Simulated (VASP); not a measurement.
# Al2GaN3 (P31m) in VASP: a series of runs

The runs below take Al2GaN3 through single point, with PBE.

Program: VASP 6.6.1. These are calculated values, not measurements. Logs are shortened: lines on timing, memory, paths and dates and some standing lists are left out, and cuts for length are marked.

### 1 The cell of the first run

The structure is trigonal, space group P31m (No. 157). Conventional cell: a = 5.469 Å, b = 5.469 Å, c = 5.103 Å, α = 90.00°, β = 90.00°, γ = 120.00°. Al (site symmetry m) has 4 N at 1.91 to 1.92 Å within 2.5 Å. Within 2.5 Å of Al (site symmetry 3m) lie 4 N at 1.89 to 1.91 Å. Within 2.6 Å of Ga (site symmetry 3) lie 4 N at 1.96 to 1.98 Å. Within 2.5 Å of N (site symmetry m) lie 2 Al at 1.89 to 1.91 Å and 2 Ga at 1.96 Å. N (site symmetry 3m) has 4 Al at 1.91 to 1.92 Å within 2.5 Å. N (site symmetry 3) has 3 Al at 1.91 Å and 1 Ga at 1.98 Å within 2.5 Å.

### 2 Single point, PBE

INCAR reads:

```
PREC = Accurate
ENCUT = 520
EDIFF = 1E-6
ISMEAR = 0
SIGMA = 0.1
LREAL = F
LASPH = T
NELM = 80
ALGO = Normal
ISIF = 2
LWAVE = F
LCHARG = T
GGA = PE
LELF = T
LVHAR = T
NBANDS = 46
```

KPOINTS reads:

```
Automatic mesh
0
Gamma
  3 3 4
```

POSCAR reads:

```
Al2GaN3
1.0
    5.4685279571      0.0000000000      0.0000000000
   -2.7342639785      4.7358841321      0.0000000000
    0.0000000000      0.0000000000      5.1031560700
Al Ga N
4 2 6
Direct
    0.6687973566      0.0000000000     -0.0027452998
    0.3312026434      0.3312026434     -0.0027452998
    0.0000000000      0.6687973566     -0.0027452998
    0.0000000000      0.0000000000      0.4986360208
    0.6666666667      0.3333333333      0.4985224039
    0.3333333333      0.6666666667      0.4985224039
    0.6755291097      0.0000000000      0.3715540653
    0.3244708903      0.3244708903      0.3715540653
    0.0000000000      0.6755291097      0.3715540653
    0.0000000000      0.0000000000      0.8738579029
    0.6666666667      0.3333333333      0.8870174860
    0.3333333333      0.6666666667      0.8870174860
```

Potentials or basis: VASP PAW PBE potentials, release 64 (Al, Ga_d, N).

Command:

```console
> cat potpaw_PBE.64/Al/POTCAR potpaw_PBE.64/Ga_d/POTCAR potpaw_PBE.64/N/POTCAR > POTCAR
> mpirun -np 1 vasp_std > vasp.out
```

OUTCAR:

```text
PREC = Accurate
   ENCUT = 520
   EDIFF = 1E-6
   ISMEAR = 0
   LREAL = F
   LASPH = T
   NELM = 80
   ISIF = 2
   GGA = PE

 ion  position               nearest neighbor table
   1  0.669  0.000  0.997-   7 1.91  11 1.91  12 1.91  10 1.92   4 3.12   5 3.13   6 3.13   4 3.13
                             3 3.14   2 3.14   3 3.17   2 3.17   2 3.17   3 3.17
   2  0.331  0.331  0.997-   8 1.91  12 1.91  11 1.91  10 1.92   4 3.12   6 3.13   5 3.13   4 3.13
                             3 3.14   1 3.14   1 3.17   3 3.17   1 3.17   3 3.17
   3  0.000  0.669  0.997-   9 1.91  12 1.91  11 1.91  10 1.92   4 3.12   6 3.13   5 3.13   4 3.13
                             2 3.14   1 3.14   1 3.17   2 3.17   2 3.17   1 3.17
   4  0.000  0.000  0.499-   9 1.89   8 1.89   7 1.89  10 1.91   3 3.12   2 3.12   1 3.12   3 3.13
                             2 3.13   1 3.13
   5  0.667  0.333  0.499-   7 1.96   9 1.96   8 1.96  11 1.98   1 3.13   3 3.13   2 3.13
   6  0.333  0.667  0.499-   9 1.96   7 1.96   8 1.96  12 1.98   3 3.13   1 3.13   2 3.13
   7  0.676  0.000  0.372-   4 1.89   1 1.91   5 1.96   6 1.96
   8  0.324  0.324  0.372-   4 1.89   2 1.91   6 1.96   5 1.96
   9  0.000  0.676  0.372-   4 1.89   3 1.91   6 1.96   5 1.96
  10  0.000  0.000  0.874-   4 1.91   3 1.92   2 1.92   1 1.92
  11  0.667  0.333  0.887-   1 1.91   3 1.91   2 1.91   5 1.98
  12  0.333  0.667  0.887-   3 1.91   1 1.91   2 1.91   6 1.98

  LATTYP: Found a hexagonal cell.
 ALAT       =     5.4685279571
 C/A-ratio  =     0.9331864279

  Lattice vectors:

 A1 = (   5.4685279571,   0.0000000000,   0.0000000000)
 A2 = (  -2.7342639785,   4.7358841321,   0.0000000000)
 A3 = (   0.0000000000,   0.0000000000,   5.1031560700)

Analysis of symmetry for initial positions (statically):
=====================================================================
 Subroutine PRICEL returns:
 Original cell was already a primitive cell.

 Routine SETGRP: Setting up the symmetry group for a
 hexagonal supercell.

 Subroutine GETGRP returns: Found  6 space group operations
 (whereof  6 operations were pure point group operations)
 out of a pool of 24 trial point group operations.

The static configuration has the point symmetry C_3v.

Analysis of symmetry for dynamics (positions and initial velocities):
=====================================================================
 Subroutine PRICEL returns:
 Original cell was already a primitive cell.

 Routine SETGRP: Setting up the symmetry group for a
 hexagonal supercell.

 Subroutine GETGRP returns: Found  6 space group operations
 (whereof  6 operations were pure point group operations)
 out of a pool of 24 trial point group operations.

The dynamic configuration has the point symmetry C_3v.

 Subroutine INISYM returns: Found  6 space group operations
 (whereof  6 operations are pure point group operations),
 and found     1 'primitive' translations

----------------------------------------------------------------------------------------

                                     Primitive cell

  volume of cell :     132.1631

  direct lattice vectors                    reciprocal lattice vectors
     5.468527957  0.000000000  0.000000000     0.182864568  0.105576907  0.000000000
    -2.734263979  4.735884132  0.000000000     0.000000000  0.211153815  0.000000000
     0.000000000  0.000000000  5.103156070     0.000000000  0.000000000  0.195957166

  length of vectors
     5.468527957  5.468527957  5.103156070     0.211153815  0.211153815  0.195957166

  position of ions in fractional coordinates (direct lattice)
     0.668797357  0.000000000  0.997254700
     0.331202643  0.331202643  0.997254700
     1.000000000  0.668797357  0.997254700
     0.000000000  0.000000000  0.498636021
     0.666666667  0.333333333  0.498522404
     0.333333333  0.666666667  0.498522404
     0.675529110  0.000000000  0.371554065
     0.324470890  0.324470890  0.371554065
     1.000000000  0.675529110  0.371554065
     0.000000000  0.000000000  0.873857903
     0.666666667  0.333333333  0.887017486
     0.333333333  0.666666667  0.887017486

  ion indices of the primitive-cell ions
   primitive index   ion index
                 1           1
                 2           2
                 3           3
                 4           4
                 5           5
                 6           6
                 7           7
                 8           8
                 9           9
                10          10
                11          11
                12          12

----------------------------------------------------------------------------------------

 KPOINTS: Automatic mesh

Automatic generation of k-mesh.
 Grid dimensions read from file:
 generate k-points for:    3    3    4

 Generating k-lattice:

  Cartesian coordinates                     Fractional coordinates (reciprocal lattice)
     0.060954856  0.035192302  0.000000000     0.333333333 -0.000000000  0.000000000
     0.000000000  0.070384605  0.000000000     0.000000000  0.333333333  0.000000000
     0.000000000  0.000000000  0.048989291     0.000000000  0.000000000  0.250000000

  Length of vectors
     0.070384605  0.070384605  0.048989291

  Shift w.r.t. Gamma in fractional coordinates (k-lattice)
     0.000000000  0.000000000  0.000000000

 Subroutine IBZKPT returns following result:
 ===========================================

 Found     10 irreducible k-points:

 Following reciprocal coordinates:
            Coordinates               Weight
  0.000000  0.000000  0.000000      1.000000
  0.333333  0.000000  0.000000      6.000000
  0.333333  0.333333  0.000000      2.000000
  0.000000  0.000000  0.250000      2.000000
  0.333333  0.000000  0.250000     12.000000
  0.333333  0.333333  0.250000      2.000000
 -0.333333 -0.333333  0.250000      2.000000
  0.000000  0.000000  0.500000      1.000000
  0.333333  0.000000  0.500000      6.000000
  0.333333  0.333333  0.500000      2.000000
   k-points           NKPTS =     10   k-points in BZ     NKDIM =     10   number of bands    NBANDS=     46
   number of dos      NEDOS =    301   number of ions     NIONS =     12
   total plane-waves  NPLWV =  70560
   dimension x,y,z NGX =    42 NGY =   42 NGZ =   40
   dimension x,y,z NGXF=    84 NGYF=   84 NGZF=   80
   ions per type =               4   2   6
   NGX,Y,Z   is equivalent  to a cutoff of  12.77, 12.77, 13.03 a.u.
   NGXF,Y,Z  is equivalent  to a cutoff of  25.54, 25.54, 26.06 a.u.
 SYSTEM =  unknown system
   PREC   = accura    normal or accurate (medium, high low for compatibility)
   ISTART =      0    job   : 0-new  1-cont  2-samecut
   ICHARG =      2    charge: 1-file 2-atom 10-const
   ISPIN  =      1    spin polarized calculation?
   LNONCOLLINEAR =      F non collinear calculations
   LSORBIT =      F    spin-orbit coupling
   LASPH  =      T    aspherical Exc in radial PAW
   ENCUT  =  520.0 eV  38.22 Ry    6.18 a.u.  10.17 10.17  9.49*2*pi/ulx,y,z
   NELM   =     80;   NELMIN=  2; NELMDL= -5     # of ELM steps
   EDIFF  = 0.1E-05   stopping-criterion for ELM
   LREAL  =      F    real-space projection
   EDIFFG = 0.1E-04   stopping-criterion for IOM
   NSW    =      0    number of steps for IOM
   IBRION =     -1    ionic relax: 0-MD 1-quasi-New 2-CG
   NFREE  =      0    steps in history (QN), initial steepest desc. (CG)
   ISIF   =      2    stress and relaxation
   ISYM   =      2    0-nonsym 1-usesym 2-fastsym
   POTIM  = 0.5000    time-step for ionic-motion
   TEBEG  =    0.0;   TEEND  =   0.0 temperature during run
   PSTRESS=    0.0 pullay stress
   NELECT =      68.0000    total number of electrons
   NUPDOWN=      -1.0000    fix difference up-down
   EMIN   =  10.00;   EMAX   =-10.00  energy-range for DOS
   EFERMI =   0.00;   METHOD = LEGACY
   ISMEAR =     0;   SIGMA  =   0.10  broadening in eV -4-tet -1-fermi 0-gaus
   EFERMI_NEDOS =   21; number of points for ismear=-14 and -15
   IALGO  =     38    algorithm
   IMIX   =      4    mixing-type and parameters
     AMIX     =   0.40;   BMIX     =  1.00
     AMIX_MAG =   1.60;   BMIX_MAG =  1.00
  volume/ion in A,a.u.               =      11.01        74.32
  Fermi-wavevector in a.u.,A,eV,Ry     =   1.311820  2.478981 23.413892  1.720873
  Thomas-Fermi vector in A             =   2.442255
   LORBIT       =      0    0 simple, 1 ext, 2 COOP (PROOUT), +10 PAW based schemes
   GGA     = PE    functional components
   LHFCALC =     F    Hartree Fock is set to
   AEXX    =    0.0000 exact exchange contribution
   IVDW    =     0    specifies the selected vdW correction
   LEPSILON=     F    determine dielectric tensor
   LRPA    =     F    only Hartree local field effects (RPA)
 non-spin polarized calculation
 Gauss-broadening in eV      SIGMA  =   0.10
  energy-cutoff  :      520.00
  volume of cell :      132.16
 maximum number of plane-waves:      3571
 NGX is ok and might be reduce to    42
   NGX = 21   NGY = 21   NGZ = 19

 number of electron      68.0000027 magnetization

 Free energy of the ion-electron system (eV)
  ---------------------------------------------------
  ext. energy  EPLUGINS =         0.00000000
  ---------------------------------------------------
  free energy    TOTEN  =       -83.81502969 eV

  energy without entropy =      -83.81502969  energy(sigma->0) =      -83.81502969

 E-fermi :   6.0772     XC(G=0): -11.0768

 val. band max:        5.5643453370   @ k =   0.0000   0.0000   0.0000
 cond. band min:       8.7720288119   @ k =   0.0000   0.0000   0.0000
 fundamental gap:      3.2076834749
 Fermi energy:         6.0771503508

 k-point     1 :       0.0000    0.0000    0.0000
  band No.  band energies     occupation
      1      -9.6762      2.00000
      2      -8.4356      2.00000
      3      -8.4356      2.00000
      4      -8.3976      2.00000
      5      -7.9966      2.00000
      6      -7.3513      2.00000
[... 38 lines left out ...]
     45      15.5497      0.00000
     46      16.1466      0.00000
[... 400 lines left out ...]
      6      -7.7472      2.00000
[... 38 lines left out ...]
     45      14.8107      0.00000
     46      15.2442      0.00000

------------------------ aborting loop because EDIFF is reached ----------------------------------------

  FORCE on cell =-STRESS in cart. coord.  units (eV):
  Direction    XX          YY          ZZ          XY          YZ          ZX
  --------------------------------------------------------------------------------------
  -------------------------------------------------------------------------------------
  Total       -0.1437198     -0.1437198     -0.0948933     -0.0000000     -0.0000000     -0.0000000
  in kB       -1.7422751     -1.7422751     -1.1503655     -0.0000000     -0.0000000     -0.0000000
  external PRESSURE =      -1.5449719 kB  Pullay stress =       0.0000000 kB

 VOLUME and BASIS-vectors are now :
 -----------------------------------------------------------------------------
  energy-cutoff  :      520.00
  volume of cell :      132.16
      direct lattice vectors                 reciprocal lattice vectors
     5.468527957  0.000000000  0.000000000     0.182864568  0.105576907  0.000000000
    -2.734263979  4.735884132  0.000000000     0.000000000  0.211153815  0.000000000
     0.000000000  0.000000000  5.103156070     0.000000000  0.000000000  0.195957166

 POSITION                                       TOTAL-FORCE (eV/Angst)
 -----------------------------------------------------------------------------------
      3.65734      0.00000      5.08915        -0.000276      0.000000      0.001216
      0.90560      1.56854      5.08915         0.000138      0.000239      0.001216
     -1.82867      3.16735      5.08915         0.000138     -0.000239      0.001216
      0.00000      0.00000      2.54462         0.000000     -0.000000     -0.000470
      2.73426      1.57863      2.54404         0.000000      0.000000     -0.001037
     -0.00000      3.15726      2.54404        -0.000000      0.000000     -0.001037
      3.69415      0.00000      1.89610         0.021144      0.000000     -0.012207
      0.88719      1.53666      1.89610        -0.010572     -0.018312     -0.012207
     -1.84707      3.19923      1.89610        -0.010572      0.018312     -0.012207
      0.00000      0.00000      4.45943        -0.000000     -0.000000     -0.005155
      2.73426      1.57863      4.52659         0.000000      0.000000      0.020336
     -0.00000      3.15726      4.52659        -0.000000     -0.000000      0.020336
 -----------------------------------------------------------------------------------
    total drift:                               -0.000004     -0.000007      0.001559

  FREE ENERGIE OF THE ION-ELECTRON SYSTEM (eV)
  ---------------------------------------------------
  free  energy   TOTEN  =       -83.8150296940 eV

  energy  without entropy=      -83.8150296940  energy(sigma->0) =      -83.81502969
```

Wall time 46 s (1 thread of Intel Xeon 6975P-C (Granite Rapids), shared host); peak memory 0.27 GiB.

Results:

```
Free energy            : -83.8150 eV
Pressure               : -0.2 GPa
Largest force          : 0.024 eV/Å
Band gap on the k mesh : 3.21 eV
```

Forces on the atoms (eV/Å):
```
Al   0.000  0.000  0.001
Al   0.000  0.000  0.001
Al   0.000  0.000  0.001
Al   0.000  0.000  0.000
Ga   0.000  0.000 -0.001
Ga   0.000  0.000 -0.001
N    0.021  0.000 -0.012
N   -0.011 -0.018 -0.012
N   -0.011  0.018 -0.012
N    0.000  0.000 -0.005
N    0.000  0.000  0.020
N    0.000  0.000  0.020
```

Caveat: the k points lie up to 0.44 Å⁻¹ apart.

(Continued in part 2 of 2.)
